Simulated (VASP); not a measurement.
A run of VASP 6.6.1 is set up as follows.

The input INCAR:

```
SYSTEM = SiGe
  PREC = Accurate
  ENCUT = 450
  EDIFF = 1E-7
  ISMEAR = 0
  SIGMA = 0.02
  LREAL = .False.
  LASPH = .True.
  NELM = 120
  ALGO = Normal
  ISIF = 2
  LWAVE = .False.
  LCHARG = .False.
  GGA = CA
  IBRION = 2
  NSW = 60
  EDIFFG = -0.002
  GGA_COMPAT = .False.
  NELMIN = 4
```

File KPOINTS:

```
Automatic mesh
0
Gamma
  9 9 6
  0 0 0
```

The input POSCAR:

```
SiGe
1.0
    3.9082982817      0.0000000000      0.0000000000
   -1.9541491409      3.3846855975      0.0000000000
    0.0000000000      0.0000000000      6.3563056000
Si Ge
2 2
Direct
    0.3333333333      0.6666666667     -0.0000070371
    0.6666666667      0.3333333333      0.4999929629
    0.3333333333      0.6666666667      0.3740070371
    0.6666666667      0.3333333333      0.8740070371
```

Potentials or basis: VASP PAW LDA potentials, release 64 (Si, Ge_d).

Launch:

```console
$ cat potpaw_LDA.64/Si/POTCAR potpaw_LDA.64/Ge_d/POTCAR > POTCAR
$ mpirun -np 1 vasp_std > vasp.out
```

Task: What does it give for the band gap on the k mesh?

Result: 0.24 eV.

Task: Predict the energy gained by relaxing.

Result: 0.6 meV/atom.

The path:
```
step  energy change (eV)  largest force (eV/Å)  pressure (GPa)
   1              0.0000                0.1676           -1.14
   2             -0.0021                0.0349           -1.16
   3             -0.0022                0.0002           -1.15
```

Caveat: the cell differs from its parent crystal (strained cell); semilocal functionals underestimate gaps, and a narrow one can read as zero. A k mesh can miss the band edges.

Cost: the LDA relaxation behind this (4 atoms in its input) needed 3.1 min (wall time) on one MPI rank of Intel Xeon 8259CL. The host was shared with other jobs.
